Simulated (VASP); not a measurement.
A run of VASP 6.6.1 is set up as follows.

Contents of INCAR:

```
  PREC = Accurate
  ENCUT = 500
  EDIFF = 1E-6
  ISMEAR = 0
  SIGMA = 0.1
  LREAL = F
  LASPH = T
  NELM = 200
  ALGO = Normal
  ISIF = 2
  LWAVE = F
  LCHARG = F
  GGA = PE
  NBANDS = 20
  GGA_COMPAT = F
  LMAXMIX = 6
```

KPOINTS

```
regular mesh
0
Gamma
  12 12 8
```

Contents of POSCAR:

```
NdAl2S
1.0
    3.9283435695      0.0000000000      0.0000000000
    0.0000000000      3.9283435695      0.0000000000
    0.0000000000      0.0000000000      5.9803497907
Nd Al S
1 2 1
Direct
    0.0000000000      0.0000000000      0.0000000000
    0.5000000000      0.0000000000      0.5000000000
    0.0000000000      0.5000000000      0.5000000000
    0.5000000000      0.5000000000      0.0000000000
```

Potentials or basis: VASP PAW PBE potentials, release 64 (Nd_3, Al, S), 4f in core.

The run is started by

```sh
$ cat potpaw_PBE.64/Nd_3/POTCAR potpaw_PBE.64/Al/POTCAR potpaw_PBE.64/S/POTCAR > POTCAR
$ mpirun -np 1 vasp_std > vasp.out
```

Problem. Estimate the pressure.

Solution. 0.0 GPa.

Problem. Estimate the band gap on the k mesh.

Solution. Zero (an odd number of electrons rules out a gap without spin polarisation).

Stress tensor (GPa, compression positive):
```
 0.05  0.00  0.00
 0.00  0.05  0.00
 0.00  0.00 -0.09
```

Caveat: spin-orbit coupling is left out, which moves the levels of the heavy elements; the 4f electrons are frozen in the core, so they carry no moment and show no levels; the run has no spin polarisation. Spin polarisation is off, so any magnetic state and its effect on volume and gap are missing.

Cost: the PBE single point behind this (4 atoms in its input) took 81 s of wall time on one MPI rank of Intel Xeon 6975P-C (Granite Rapids). The host was shared, so the time is rough.
